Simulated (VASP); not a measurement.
# Bi4Te2PbSe4 (a cell with a defect) in VASP: further runs

Runs on Bi4Te2PbSe4 (a cell with a defect). Level: PBE. Tasks: single point.

All numbers are computed with VASP 6.6.1; they aren't measurements. Logs are shortened: lines on timing, memory, paths and dates and some standing lists are left out, and cuts for length are marked.

### Step 1. The cell of the first run

The cell holds a defect, 11 atoms: a = 7.279 Å, b = 4.346 Å, c = 10.345 Å, α = 75.98°, β = 94.39°, γ = 91.95°.

### Step 2. Single point, PBE

File INCAR:

```
SYSTEM = Bi4Te2PbSe4
PREC = Accurate ; ENCUT = 520
EDIFF = 1E-7 ; ISMEAR = -1
SIGMA = 0.1 ; LREAL = .False.
LASPH = .True. ; NELM = 100
ALGO = Normal ; ISIF = 2
LWAVE = .False. ; LCHARG = .True.
GGA = PE ; LELF = .True.
LVHAR = .True. ; NBANDS = 66
```

File KPOINTS:

```
regular mesh
0
Gamma
  2 4 2
  0 0 0
```

File POSCAR:

```
Bi4Te2PbSe4
1.0
    6.3645950000      3.5273840000      0.1831180000
   -2.2363710000      3.7262920000      0.0640860000
   -2.0407640000      1.5268490000     10.0262420000
Bi Se Te Pb
4 4 2 1
Direct
    0.1960926723      0.4343570615      0.1975235283
    0.6991822096      0.9179133600      0.1989611618
    0.2756686721      0.0773726097      0.8156266927
    0.7949311737      0.5366667267      0.8125633682
    0.1018393765      0.6959141988      0.6477280341
    0.5920935222      0.2013015436      0.6280748468
    0.3858076144      0.8002838362      0.3613992851
    0.8810846861      0.3257716388      0.3761365558
    0.9991077723      0.9827705546      0.9999058021
    0.4949569904      0.5157276322      0.9946208704
    0.9145795296      0.2784728803      0.6291450788
```

Potentials or basis: VASP PAW PBE potentials, release 64 (Bi_d, Se, Te, Pb_d).

On the command line:

```sh
cat potpaw_PBE.64/Bi_d/POTCAR potpaw_PBE.64/Se/POTCAR potpaw_PBE.64/Te/POTCAR potpaw_PBE.64/Pb_d/POTCAR > POTCAR
mpirun -np 1 vasp_std > vasp.out
```

OUTCAR:

```text
SYSTEM = Bi4Te2PbSe4
   PREC = Accurate
   ENCUT = 520
   EDIFF = 1E-7
   ISMEAR = -1
   LREAL = .False.
   LASPH = .True.
   NELM = 100
   ISIF = 2
   GGA = PE

 ion  position               nearest neighbor table
   1  0.196  0.434  0.198-   7 2.85   8 3.01   9 3.06  10 3.09   7 3.16   9 3.38
   2  0.699  0.918  0.199-   7 2.89   8 3.05   8 3.05   9 3.07  10 3.25  10 3.30
   3  0.276  0.077  0.816-   9 2.83   5 2.88   6 3.07   5 3.08  10 3.09  11 3.16  10 3.26
   4  0.795  0.537  0.813-  11 2.64   5 2.88   6 2.95  10 2.98   9 3.05   9 3.30  11 3.44
   5  0.102  0.696  0.648-  11 2.27  11 2.87   3 2.88   4 2.88   3 3.08
   6  0.592  0.201  0.628-  11 2.36   4 2.95   3 3.07
   7  0.386  0.800  0.361-   1 2.85   2 2.89   1 3.16
   8  0.881  0.326  0.376-  11 2.57   1 3.01   2 3.05   2 3.05
   9  0.999  0.983  1.000-   3 2.83   4 3.05   1 3.06   2 3.07   4 3.30   1 3.38  11 3.75
  10  0.495  0.516  0.995-   4 2.98   1 3.09   3 3.09   2 3.25   3 3.26   2 3.30
  11  0.915  0.278  0.629-   5 2.27   6 2.36   8 2.57   4 2.64   5 2.87   3 3.16   4 3.44   9 3.75

  LATTYP: Found a triclinic cell.
 ALAT       =    10.3451203094
 B/A-ratio  =     0.4201347891
 C/A-ratio  =     0.7036180754
 COS(alpha) =     0.0340675177
 COS(beta)  =     0.0765829250
 COS(gamma) =     0.2423285946

  Lattice vectors:

 A1 = (  -2.0407640000,   1.5268490000,  10.0262420000)
 A2 = (  -2.2363710000,   3.7262920000,   0.0640860000)
 A3 = (  -6.3645950000,  -3.5273840000,  -0.1831180000)

Analysis of symmetry for initial positions (statically):
=====================================================================
 Subroutine PRICEL returns:
 Original cell was already a primitive cell.

 Routine SETGRP: Setting up the symmetry group for a
 triclinic supercell.

 Subroutine GETGRP returns: Found  1 space group operations
 (whereof  1 operations were pure point group operations)
 out of a pool of  2 trial point group operations.

The static configuration has the point symmetry C_1 .

Analysis of symmetry for dynamics (positions and initial velocities):
=====================================================================
 Subroutine PRICEL returns:
 Original cell was already a primitive cell.

 Routine SETGRP: Setting up the symmetry group for a
 triclinic supercell.

 Subroutine GETGRP returns: Found  1 space group operations
 (whereof  1 operations were pure point group operations)
 out of a pool of  2 trial point group operations.

The dynamic configuration has the point symmetry C_1 .

 Subroutine INISYM returns: Found  1 space group operations
 (whereof  1 operations are pure point group operations),
 and found     1 'primitive' translations

----------------------------------------------------------------------------------------

                                     Primitive cell

  volume of cell :     316.5613

  direct lattice vectors                    reciprocal lattice vectors
     6.364595000  3.527384000  0.183118000     0.117711341  0.070417995  0.013235609
    -2.236371000  3.726292000  0.064086000    -0.110837337  0.202762212 -0.053437781
    -2.040764000  1.526849000 10.026242000    -0.001441412 -0.002582126  0.099838098

  length of vectors
     7.279013642  4.346344940 10.345120309     0.137803611  0.237177204  0.099881885

  position of ions in fractional coordinates (direct lattice)
     0.196092672  0.434357062  0.197523528
     0.699182210  0.917913360  0.198961162
     0.275668672  0.077372610  0.815626693
     0.794931174  0.536666727  0.812563368
     0.101839377  0.695914199  0.647728034
     0.592093522  0.201301544  0.628074847
     0.385807614  0.800283836  0.361399285
     0.881084686  0.325771639  0.376136556
     0.999107772  0.982770555  0.999905802
     0.494956990  0.515727632  0.994620870
     0.914579530  0.278472880  0.629145079

  ion indices of the primitive-cell ions
   primitive index   ion index
                 1           1
                 2           2
                 3           3
                 4           4
                 5           5
                 6           6
                 7           7
                 8           8
                 9           9
                10          10
                11          11

----------------------------------------------------------------------------------------

 KPOINTS: regular mesh

Automatic generation of k-mesh.
 Grid dimensions read from file:
 generate k-points for:    2    4    2

 Generating k-lattice:

  Cartesian coordinates                     Fractional coordinates (reciprocal lattice)
     0.058855670  0.035208998  0.006617805     0.500000000 -0.000000000  0.000000000
    -0.027709334  0.050690553 -0.013359445     0.000000000  0.250000000 -0.000000000
    -0.000720706 -0.001291063  0.049919049    -0.000000000 -0.000000000  0.500000000

  Length of vectors
     0.068901805  0.059294301  0.049940942

  Shift w.r.t. Gamma in fractional coordinates (k-lattice)
     0.000000000  0.000000000  0.000000000

 Subroutine IBZKPT returns following result:
 ===========================================

 Found     12 irreducible k-points:

 Following reciprocal coordinates:
            Coordinates               Weight
  0.000000  0.000000  0.000000      1.000000
  0.500000 -0.000000  0.000000      1.000000
  0.000000  0.250000  0.000000      2.000000
  0.500000  0.250000 -0.000000      2.000000
  0.000000  0.500000  0.000000      1.000000
  0.500000  0.500000  0.000000      1.000000
  0.000000  0.000000  0.500000      1.000000
  0.500000 -0.000000  0.500000      1.000000
  0.000000  0.250000  0.500000      2.000000
  0.500000  0.250000  0.500000      2.000000
  0.000000  0.500000  0.500000      1.000000
  0.500000  0.500000  0.500000      1.000000
   k-points           NKPTS =     12   k-points in BZ     NKDIM =     12   number of bands    NBANDS=     66
   number of dos      NEDOS =    301   number of ions     NIONS =     11
   total plane-waves  NPLWV = 138240
   dimension x,y,z NGX =    54 NGY =   32 NGZ =   80
   dimension x,y,z NGXF=   108 NGYF=   64 NGZF=  160
   ions per type =               4   4   2   1
   NGX,Y,Z   is equivalent  to a cutoff of  12.33, 12.24, 12.86 a.u.
   NGXF,Y,Z  is equivalent  to a cutoff of  24.67, 24.48, 25.71 a.u.
 SYSTEM =  Bi4Te2PbSe4
   PREC   = accura    normal or accurate (medium, high low for compatibility)
   ISTART =      0    job   : 0-new  1-cont  2-samecut
   ICHARG =      2    charge: 1-file 2-atom 10-const
   ISPIN  =      1    spin polarized calculation?
   LNONCOLLINEAR =      F non collinear calculations
   LSORBIT =      F    spin-orbit coupling
   LASPH  =      T    aspherical Exc in radial PAW
   ENCUT  =  520.0 eV  38.22 Ry    6.18 a.u.  13.53  8.08 19.24*2*pi/ulx,y,z
   NELM   =    100;   NELMIN=  2; NELMDL= -5     # of ELM steps
   EDIFF  = 0.1E-06   stopping-criterion for ELM
   LREAL  =      F    real-space projection
   EDIFFG = 0.1E-05   stopping-criterion for IOM
   NSW    =      0    number of steps for IOM
   IBRION =     -1    ionic relax: 0-MD 1-quasi-New 2-CG
   NFREE  =      0    steps in history (QN), initial steepest desc. (CG)
   ISIF   =      2    stress and relaxation
   ISYM   =      2    0-nonsym 1-usesym 2-fastsym
   POTIM  = 0.5000    time-step for ionic-motion
   TEBEG  =    0.0;   TEEND  =   0.0 temperature during run
   PSTRESS=    0.0 pullay stress
   NELECT =     110.0000    total number of electrons
   NUPDOWN=      -1.0000    fix difference up-down
   EMIN   =  10.00;   EMAX   =-10.00  energy-range for DOS
   EFERMI =   0.00;   METHOD = LEGACY
   ISMEAR =    -1;   SIGMA  =   0.10  broadening in eV -4-tet -1-fermi 0-gaus
   EFERMI_NEDOS =   21; number of points for ismear=-14 and -15
   IALGO  =     38    algorithm
   IMIX   =      4    mixing-type and parameters
     AMIX     =   0.40;   BMIX     =  1.00
     AMIX_MAG =   1.60;   BMIX_MAG =  1.00
  volume/ion in A,a.u.               =      28.78       194.21
  Fermi-wavevector in a.u.,A,eV,Ry     =   1.150941  2.174963 18.023169  1.324666
  Thomas-Fermi vector in A             =   2.287602
   LORBIT       =      0    0 simple, 1 ext, 2 COOP (PROOUT), +10 PAW based schemes
   GGA     = PE    functional components
   LHFCALC =     F    Hartree Fock is set to
   AEXX    =    0.0000 exact exchange contribution
   IVDW    =     0    specifies the selected vdW correction
   LEPSILON=     F    determine dielectric tensor
   LRPA    =     F    only Hartree local field effects (RPA)
 non-spin polarized calculation
  energy-cutoff  :      520.00
  volume of cell :      316.56
 maximum number of plane-waves:      8544
   NGX = 27   NGY = 17   NGZ = 39

 number of electron     110.0000006 magnetization

 Free energy of the ion-electron system (eV)
  ---------------------------------------------------
  ext. energy  EPLUGINS =         0.00000000
  ---------------------------------------------------
  free energy    TOTEN  =       -35.24873791 eV

  energy without entropy =      -35.06118592  energy(sigma->0) =      -35.15496192

 E-fermi :   6.6826     XC(G=0):  -9.6401

 val. band max:        6.6715120328   @ k =   0.0000   0.2500   0.0000
 cond. band min:       6.7420591505   @ k =   0.5000   0.5000   0.0000
 fundamental gap:      0.0705471176
 Fermi energy:         6.6825527337

 k-point     1 :       0.0000    0.0000    0.0000
  band No.  band energies     occupation
      1     -17.3326      2.00000
      2     -17.2487      2.00000
      3     -17.1790      2.00000
      4     -17.1202      2.00000
      5     -17.1167      2.00000
      6     -17.0149      2.00000
[... 58 lines left out ...]
     65       9.1345      0.00000
     66       9.3940      0.00000

 k-point     2 :       0.5000   -0.0000    0.0000
  band No.  band energies     occupation
      1     -17.3324      2.00000
      2     -17.2483      2.00000
      3     -17.1787      2.00000
      4     -17.1201      2.00000
      5     -17.1163      2.00000
      6     -17.0153      2.00000
[... 748 lines left out ...]
     65       9.6757      0.00000
     66       9.7803      0.00000

------------------------ aborting loop because EDIFF is reached ----------------------------------------

  FORCE on cell =-STRESS in cart. coord.  units (eV):
  Direction    XX          YY          ZZ          XY          YZ          ZX
  --------------------------------------------------------------------------------------
  -------------------------------------------------------------------------------------
  Total       27.0160605     32.7532282     21.9856290      5.5957656      2.4102908     -6.4747031
  in kB      136.7334510    165.7703543    111.2734747     28.3212404     12.1989429    -32.7697113
  external PRESSURE =     137.9257600 kB  Pullay stress =       0.0000000 kB

 VOLUME and BASIS-vectors are now :
 -----------------------------------------------------------------------------
  energy-cutoff  :      520.00
  volume of cell :      316.56
      direct lattice vectors                 reciprocal lattice vectors
     6.364595000  3.527384000  0.183118000     0.117711341  0.070417995  0.013235609
    -2.236371000  3.726292000  0.064086000    -0.110837337  0.202762212 -0.053437781
    -2.040764000  1.526849000 10.026242000    -0.001441412 -0.002582126  0.099838098

 POSITION                                       TOTAL-FORCE (eV/Angst)
 -----------------------------------------------------------------------------------
     -0.12643      2.61182      2.04416         0.284220     -0.247761      1.289670
      1.99118      6.19048      2.18169        -0.567753     -0.441766      0.831041
     -0.08302      2.50604      8.23311         1.538457      1.348437     -0.459690
      2.20098      6.04447      8.32692        -3.100804      1.180281      2.662734
     -2.23002      3.94139      6.55753         1.613626      7.250760      0.530754
      2.03650      3.79762      6.41855        -4.285769     -3.296098     -0.024191
     -0.07175      4.89478      3.74541        -0.064795      0.098815     -0.630465
      4.11159      4.89615      3.95346         0.262891     -0.100232     -2.613583
      2.12050      8.71303     10.27123        -0.422667     -0.375966      0.739470
     -0.03294      5.18629     10.09600        -0.064614     -0.231981      0.479445
      3.91422      5.22435      6.49328         4.807209     -5.184489     -2.805185
 -----------------------------------------------------------------------------------
    total drift:                                0.000020      0.000465      0.000576

  FREE ENERGIE OF THE ION-ELECTRON SYSTEM (eV)
  ---------------------------------------------------
  free  energy   TOTEN  =       -35.2487379148 eV

  energy  without entropy=      -35.0611859172  energy(sigma->0) =      -35.15496192
```

Wall time 4.8 min (1 thread of Intel Xeon Platinum 8488C (Sapphire Rapids), shared host); peak memory 0.5 GiB.

What came out:

```yaml
Free_energy: -35.2487 eV
Pressure: 13.8 GPa
Largest_force: 7.606 eV/Å
Band_gap_on_the_k_mesh: zero (bands 55 and 56 overlap by 0.57 eV)
```

Forces in eV/Å, atoms in the order of the input:
```
Bi   0.284 -0.248  1.290
Bi  -0.568 -0.442  0.831
Bi   1.538  1.348 -0.460
Bi  -3.101  1.180  2.663
Se   1.614  7.251  0.531
Se  -4.286 -3.296 -0.024
Se  -0.065  0.099 -0.630
Se   0.263 -0.100 -2.614
Te  -0.423 -0.376  0.739
Te  -0.065 -0.232  0.479
Pb   4.807 -5.184 -2.805
```

Caveat: the k points lie up to 0.43 Å⁻¹ apart, too coarse for converged energies and pressures of a metal; spin-orbit coupling is left out, which moves the levels of the heavy elements.

### Step 3. Single point, PBE

File INCAR:

```
  PREC = Accurate
  ENCUT = 520
  EDIFF = 1E-7
  ISMEAR = -1
  SIGMA = 0.1
  LREAL = F
  LASPH = T
  NELM = 100
  ALGO = Normal
  ISIF = 2
  LWAVE = F
  LCHARG = F
  GGA = PE
  NBANDS = 66
```

File KPOINTS:

```
regular mesh
0
Gamma
  2 4 2
```

File POSCAR:

```
Bi4Te2PbSe4
1.0
    6.3645950000      3.5273840000      0.1831180000
   -2.2363710000      3.7262920000      0.0640860000
   -2.0407640000      1.5268490000     10.0262420000
Bi Se Te Pb
4 4 2 1
Direct
    0.1946796822      0.4315938837      0.1979181752
    0.6995013542      0.9192518596      0.2002419786
    0.2765156224      0.0756377429      0.8152573708
    0.7925367480      0.5389045304      0.8141930965
    0.1144954764      0.7198139053      0.6480540589
    0.5796450621      0.1979322186      0.6285186286
    0.3875448624      0.7993332700      0.3608963845
    0.8801723055      0.3285347527      0.3712068918
    1.0002598146      0.9826410412      1.0018614043
    0.4952251087      0.5163622226      0.9941883289
    0.9159375150      0.2699318224      0.6277784342
```

Potentials or basis: VASP PAW PBE potentials, release 64 (Bi_d, Se, Te, Pb_d).

On the command line:

```sh
cat potpaw_PBE.64/Bi_d/POTCAR potpaw_PBE.64/Se/POTCAR potpaw_PBE.64/Te/POTCAR potpaw_PBE.64/Pb_d/POTCAR > POTCAR
mpirun -np 1 vasp_std > vasp.out
```

Wall time 5 min (1 thread of Intel Xeon Platinum 8488C (Sapphire Rapids), shared host); peak memory 0.5 GiB.

Results (log left out):

```
Free energy            : -36.9316 eV
Pressure               : 11.8 GPa
Largest force          : 4.535 eV/Å
Band gap on the k mesh : zero (bands 55 and 56 overlap by 0.60 eV)
```

Forces on the atoms (eV/Å):
```
Bi   0.417 -0.171  1.205
Bi  -0.581 -0.444  0.715
Bi   1.482  1.553 -0.406
Bi  -2.255  0.961  1.645
Se   1.404  3.609  0.248
Se  -2.991 -2.231  0.137
Se  -0.101  0.062 -0.569
Se   0.127 -0.081 -2.217
Te  -0.494 -0.369  0.672
Te  -0.115 -0.273  0.586
Pb   3.108 -2.616 -2.017
```

Stress tensor (GPa, compression positive):
```
12.48  2.00 -2.75
 2.00 12.50  0.62
-2.75  0.62 10.28
```

Levels at points of the mesh, in eV from the Fermi level:
```csv
k point,band 52,band 53,band 54,band 55,band 56,band 57,band 58,band 59
"(0.00, 0.00, 0.00)",-1.76,-1.48,-1.01,-0.59,-0.38,0.06,0.19,0.55
"(0.50, 0.00, 0.00)",-1.58,-1.48,-1.17,-0.11,0.24,0.38,0.50,0.82
"(0.00, 0.50, 0.00)",-1.77,-1.66,-0.27,0.21,0.72,0.84,0.93,1.13
"(0.50, 0.50, 0.00)",-2.09,-1.57,-0.83,-0.53,-0.05,0.36,0.78,1.26
"(0.00, 0.00, 0.50)",-1.82,-1.63,-1.28,-0.40,-0.02,0.10,0.39,0.66
"(0.50, 0.00, 0.50)",-2.05,-2.01,-0.82,-0.04,0.23,0.45,0.76,1.33
"(0.00, 0.50, 0.50)",-2.02,-1.62,-0.24,-0.01,0.59,0.68,0.81,1.23
"(0.50, 0.50, 0.50)",-2.05,-1.50,-0.91,-0.30,0.17,0.45,0.95,1.17
```

Caveat: the k points lie up to 0.43 Å⁻¹ apart, too coarse for converged energies and pressures of a metal; spin-orbit coupling is left out, which moves the levels of the heavy elements.

(Continued in part 2 of 2.)
